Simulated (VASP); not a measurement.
# Al3GaAs4 (Cm) in VASP: notebook, part 2 of 2

VASP 6.6.1. Earlier steps stand in the parts before.

**3. Single point, PBE, non-collinear spin, zero start, spin-orbit coupling**

Input file INCAR:

```
SYSTEM = Al3GaAs4
ALGO = Normal
EDIFF = 1E-6
ENCUT = 500
GGA = PE
GGA_COMPAT = .False.
ISIF = 2
ISMEAR = 0
KPAR = 4
LASPH = .True.
LCHARG = .True.
LORBIT = 11
LORBMOM = .True.
LREAL = .False.
LSORBIT = .True.
LVHAR = .True.
LWAVE = .False.
MAGMOM = 0 0 0 0 0 0 0 0 0 0 0 0 0 0 0 0 0 0 0 0 0 0 0 0
NBANDS = 60
NELM = 200
PREC = Accurate
SIGMA = 0.01
```

Input file KPOINTS:

```
k-points
0
Gamma
  6 6 4
  0 0 0
```

Input file POSCAR:

```
Al3GaAs4
1.0
    6.6548864642     -2.0081676573     -0.0020383609
    6.6548864642      2.0081676573     -0.0020383609
   -1.2120759796      0.0000000000      6.8416559876
Al Ga As
3 1 4
Direct
    0.0002360241      0.0002360241      0.0002358555
    0.5002303334      0.5002303334      0.4998072213
    0.2496328690      0.2496328690      0.7503465703
    0.7500006113      0.7500006113      0.2498914746
    0.5623842110      0.5623842110      0.1872654341
    0.0622167530      0.0622167530      0.6873541220
    0.8126054063      0.8126054063      0.9371196370
    0.3126937918      0.3126937918      0.4379796852
```

Potentials or basis: VASP PAW PBE potentials, release 64 (Al, Ga_d, As).

Started as:

```sh
$ cat potpaw_PBE.64/Al/POTCAR potpaw_PBE.64/Ga_d/POTCAR potpaw_PBE.64/As/POTCAR > POTCAR
$ mpirun -np 4 vasp_ncl > vasp.out
```

OUTCAR:

```text
SYSTEM = Al3GaAs4
   EDIFF = 1E-6
   ENCUT = 500
   GGA = PE
   ISIF = 2
   ISMEAR = 0
   LASPH = .True.
   LORBIT = 11
   LREAL = .False.
   LSORBIT = .True.
   NELM = 200
   PREC = Accurate

 ion  position               nearest neighbor table
   1  0.000  0.000  0.000-   5 2.46   5 2.46   6 2.46   7 2.46
   2  0.500  0.500  0.500-   5 2.46   6 2.46   6 2.46   8 2.46
   3  0.250  0.250  0.750-   6 2.46   7 2.46   7 2.46   8 2.46
   4  0.750  0.750  0.250-   5 2.46   7 2.46   8 2.46   8 2.46
   5  0.562  0.562  0.187-   2 2.46   1 2.46   1 2.46   4 2.46
   6  0.062  0.062  0.687-   3 2.46   1 2.46   2 2.46   2 2.46
   7  0.813  0.813  0.937-   3 2.46   3 2.46   1 2.46   4 2.46
   8  0.313  0.313  0.438-   2 2.46   3 2.46   4 2.46   4 2.46

  LATTYP: Found a base centered monoclinic cell.
 ALAT       =    13.3097735527
 B/A-ratio  =     0.3017583506
 C/A-ratio  =     0.5220368995
 COS(beta)  =    -0.1747463699

  Lattice vectors:

 A1 = (   6.6548864642,  -2.0081676573,  -0.0020383609)
 A2 = (   6.6548864642,   2.0081676573,  -0.0020383609)
 A3 = (  -1.2120759796,   0.0000000000,   6.8416559876)

Analysis of symmetry for initial positions (statically):
=====================================================================
 Subroutine PRICEL returns:
 Original cell was already a primitive cell.

 Routine SETGRP: Setting up the symmetry group for a
 base centered monoclinic supercell.

 Subroutine GETGRP returns: Found  2 space group operations
 (whereof  2 operations were pure point group operations)
 out of a pool of  4 trial point group operations.

The static configuration has the point symmetry C_1h.

Analysis of symmetry for dynamics (positions and initial velocities):
=====================================================================
 Subroutine PRICEL returns:
 Original cell was already a primitive cell.

 Routine SETGRP: Setting up the symmetry group for a
 base centered monoclinic supercell.

 Subroutine GETGRP returns: Found  2 space group operations
 (whereof  2 operations were pure point group operations)
 out of a pool of  4 trial point group operations.

The dynamic configuration has the point symmetry C_1h.

Analysis of structural, dynamic, and magnetic symmetry:
=====================================================================
 Subroutine PRICEL returns:
 Original cell was already a primitive cell.

 Routine SETGRP: Setting up the symmetry group for a
 base centered monoclinic supercell.

 Subroutine GETGRP returns: Found  2 space group operations
 (whereof  2 operations were pure point group operations)
 out of a pool of  4 trial point group operations.

The overall configuration has the point symmetry C_1h.

 Subroutine INISYM returns: Found  2 space group operations
 (whereof  2 operations are pure point group operations),
 and found     1 'primitive' translations

----------------------------------------------------------------------------------------

                                     Primitive cell

  volume of cell :     182.8556

  direct lattice vectors                    reciprocal lattice vectors
     6.654886464 -2.008167657 -0.002038361     0.075136839 -0.248983195  0.013311333
     6.654886464  2.008167657 -0.002038361     0.075136839  0.248983195  0.013311333
    -1.212075980  0.000000000  6.841655988     0.000044772  0.000000000  0.146171376

  length of vectors
     6.951277246  6.951277246  6.948192919     0.260413839  0.260413839  0.146171382

  position of ions in fractional coordinates (direct lattice)
     0.000236024  0.000236024  0.000235856
[... 1551 lines left out ...]
      3.63102      0.00000      2.99523         0.021773      0.000000      0.057060
 -----------------------------------------------------------------------------------
    total drift:                               -0.000277     -0.000000     -0.000194

  FREE ENERGIE OF THE ION-ELECTRON SYSTEM (eV)
  ---------------------------------------------------
  free  energy   TOTEN  =       -36.4248474958 eV

  energy  without entropy=      -36.4248474958  energy(sigma->0) =      -36.42484750

 orbital moment (x)

 # of ion     p       d       tot
 ----------------------------------------
  1         0.000   0.000   0.000
  2         0.000   0.000   0.000
  3         0.000   0.000   0.000
  4         0.000   0.000   0.000
  5        -0.000  -0.000  -0.000
  6         0.000   0.000   0.000
  7         0.000   0.000   0.000
  8        -0.000   0.000  -0.000
 ----------------------------------------
           -0.000   0.000  -0.000

 orbital moment (y)

 # of ion     p       d       tot
 ----------------------------------------
  1         0.000   0.000   0.000
  2        -0.000   0.000  -0.000
  3         0.000   0.000   0.000
  4        -0.000  -0.000  -0.000
  5        -0.000  -0.000  -0.000
  6        -0.000  -0.000  -0.000
  7        -0.000  -0.000  -0.000
  8        -0.000   0.000  -0.000
 ----------------------------------------
           -0.000  -0.000  -0.000

 orbital moment (z)

 # of ion     p       d       tot
 ----------------------------------------
  1        -0.000   0.000  -0.000
  2         0.000   0.000   0.000
  3         0.000   0.000   0.000
  4         0.000  -0.000   0.000
  5        -0.000  -0.000  -0.000
  6         0.000   0.000   0.000
  7         0.000   0.000   0.000
  8         0.000   0.000   0.000
 ----------------------------------------
            0.000  -0.000   0.000

 Spin-Orbit-Coupling matrix elements

 Ion:    1  E_soc:     -0.0001870
 l=   1
     0.0000000    -0.0000312    -0.0000312
    -0.0000312     0.0000000    -0.0000311
    -0.0000312    -0.0000311     0.0000000
 l=   2
     0.0000000     0.0000000     0.0000000     0.0000000     0.0000000
     0.0000000     0.0000000     0.0000000     0.0000000     0.0000000
     0.0000000     0.0000000     0.0000000     0.0000000     0.0000000
     0.0000000     0.0000000     0.0000000     0.0000000     0.0000000
     0.0000000     0.0000000     0.0000000     0.0000000     0.0000000
 l=   3
     0.0000000     0.0000000     0.0000000     0.0000000     0.0000000     0.0000000     0.0000000
     0.0000000     0.0000000     0.0000000     0.0000000     0.0000000     0.0000000     0.0000000
     0.0000000     0.0000000     0.0000000     0.0000000     0.0000000     0.0000000     0.0000000
     0.0000000     0.0000000     0.0000000     0.0000000     0.0000000     0.0000000     0.0000000
[... 129 lines left out ...]
 l=   2
     0.0000000    -0.0000008     0.0000000    -0.0000002    -0.0000058
    -0.0000008     0.0000000    -0.0000048    -0.0000020    -0.0000025
     0.0000000    -0.0000048     0.0000000    -0.0000042     0.0000000
    -0.0000002    -0.0000020    -0.0000042     0.0000000    -0.0000034
    -0.0000058    -0.0000025     0.0000000    -0.0000034     0.0000000
 l=   3
     0.0000000     0.0000000     0.0000000     0.0000000     0.0000000     0.0000000     0.0000000
     0.0000000     0.0000000     0.0000000     0.0000000     0.0000000     0.0000000     0.0000000
     0.0000000     0.0000000     0.0000000     0.0000000     0.0000000     0.0000000     0.0000000
     0.0000000     0.0000000     0.0000000     0.0000000     0.0000000     0.0000000     0.0000000
     0.0000000     0.0000000     0.0000000     0.0000000     0.0000000     0.0000000     0.0000000
     0.0000000     0.0000000     0.0000000     0.0000000     0.0000000     0.0000000     0.0000000
     0.0000000     0.0000000     0.0000000     0.0000000     0.0000000     0.0000000     0.0000000

 total charge

# of ion       s       p       d       tot
------------------------------------------
    1        0.405   0.368   0.000   0.774
    2        0.405   0.368   0.000   0.774
    3        0.406   0.368   0.000   0.774
    4        0.876   0.781   9.993  11.650
    5        1.196   1.661   0.026   2.883
    6        1.193   1.681   0.024   2.899
    7        1.197   1.658   0.026   2.881
    8        1.201   1.636   0.027   2.864
--------------------------------------------------
tot          6.880   8.521  10.097  25.498

 magnetization (x)

# of ion       s       p       d       tot
------------------------------------------
    1        0.000   0.000   0.000   0.000
    2        0.000   0.000   0.000   0.000
    3        0.000   0.000   0.000   0.000
    4        0.000   0.000   0.000   0.000
    5        0.000   0.000   0.000   0.000
    6        0.000   0.000   0.000   0.000
    7        0.000   0.000   0.000   0.000
    8        0.000   0.000   0.000   0.000
--------------------------------------------------
tot          0.000   0.000   0.000   0.000

 magnetization (y)

# of ion       s       p       d       tot
------------------------------------------
    1        0.000  -0.000   0.000   0.000
    2        0.000   0.000   0.000   0.000
    3        0.000   0.000   0.000   0.000
    4        0.000   0.000  -0.000   0.000
    5        0.000   0.000   0.000   0.000
    6        0.000   0.000  -0.000   0.000
    7       -0.000  -0.000  -0.000  -0.000
    8        0.000   0.000  -0.000   0.000
--------------------------------------------------
tot          0.000   0.000  -0.000   0.000

 magnetization (z)

# of ion       s       p       d       tot
------------------------------------------
    1        0.000   0.000   0.000   0.000
    2        0.000   0.000   0.000   0.000
    3        0.000   0.000   0.000   0.000
    4        0.000   0.000   0.000   0.000
    5        0.000   0.000   0.000   0.000
    6        0.000   0.000   0.000   0.000
    7        0.000   0.000   0.000   0.000
    8        0.000   0.000   0.000   0.000
--------------------------------------------------
tot          0.000   0.000   0.000   0.000
```

Run time: 9.9 min. Hardware: 4 MPI ranks of Intel Xeon Platinum 8488C (Sapphire Rapids), shared host; peak memory 1.8 GiB.

What came out:

| Item | Value |
| --- | --- |
| Free energy | -36.4248 eV |
| Pressure | 2.3 GPa |
| Largest force | 0.061 eV/Å |
| Net moment | 0.00 μB per cell |
| Valence electrons inside the program's atomic spheres | Al 0.77; Ga 11.65; As 2.88, 2.90, 2.86 (each value once) |

Forces in eV/Å, atoms in the order of the input:
```
Al  -0.011  0.000 -0.004
Al  -0.008  0.000  0.001
Al   0.014  0.000 -0.005
Ga   0.007  0.000  0.008
As  -0.051  0.000 -0.008
As   0.001  0.000 -0.002
As   0.027  0.000 -0.047
As   0.022  0.000  0.057
```

Moments on the atoms (μB; x, y, z):
```
Al  0.00 0.00 0.00
Al  0.00 0.00 0.00
Al  0.00 0.00 0.00
Ga  0.00 0.00 0.00
As  0.00 0.00 0.00
As  0.00 0.00 0.00
As  0.00 0.00 0.00
As  0.00 0.00 0.00
```
